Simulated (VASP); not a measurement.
Input of a VASP 6.6.1 run:

File INCAR:

```
SYSTEM = Sc
PREC     = Accurate       ! precision mode
ENCUT    = 500            ! plane-wave cutoff, eV
EDIFF    = 1E-6           ! SCF threshold, eV
ISMEAR   = -1             ! smearing method
SIGMA    = 0.1            ! smearing width, eV
LREAL    = .FALSE.        ! projectors in reciprocal space
LASPH    = .TRUE.         ! aspherical terms in the spheres
NELM     = 120            ! most SCF steps
ALGO     = Normal         ! electronic algorithm
ISIF     = 2              ! what is computed and relaxed
LWAVE    = .FALSE.        ! write WAVECAR
LCHARG   = .FALSE.        ! write CHGCAR
GGA      = RE             ! functional
NBANDS   = 18             ! bands
GGA_COMPAT= .FALSE.
```

KPOINTS

```
regular mesh
0
G
  9 9 9
  0 0 0
```

The input POSCAR:

```
Sc
1.0
    0.0000000000      3.4372991201      3.4372991201
    3.4372991201      0.0000000000      3.4372991201
    3.4372991201      3.4372991201      0.0000000000
Sc
2
Direct
    0.1250000000      0.1250000000      0.1250000000
    0.8750000000      0.8750000000      0.8750000000
```

Potentials or basis: VASP PAW PBE potentials, release 64 (Sc_sv).

Command:

```bash
$ cat potpaw_PBE.64/Sc_sv/POTCAR > POTCAR
$ mpirun -np 1 vasp_std > vasp.out
```

(1) Estimate the band gap on the k mesh.

(2) Predict the pressure.

Answers

(1) zero (bands 11 and 12 overlap by 0.64 eV).

(2) -0.3 GPa.

Caveat: the PAW data sets were made with another functional, which shifts forces and pressure a little.

Run time: the revPBE single point behind this (2 atoms in its input) took 40 s of wall time on one MPI rank of Intel Xeon 8481C. The host was shared with other jobs, which can slow a run.
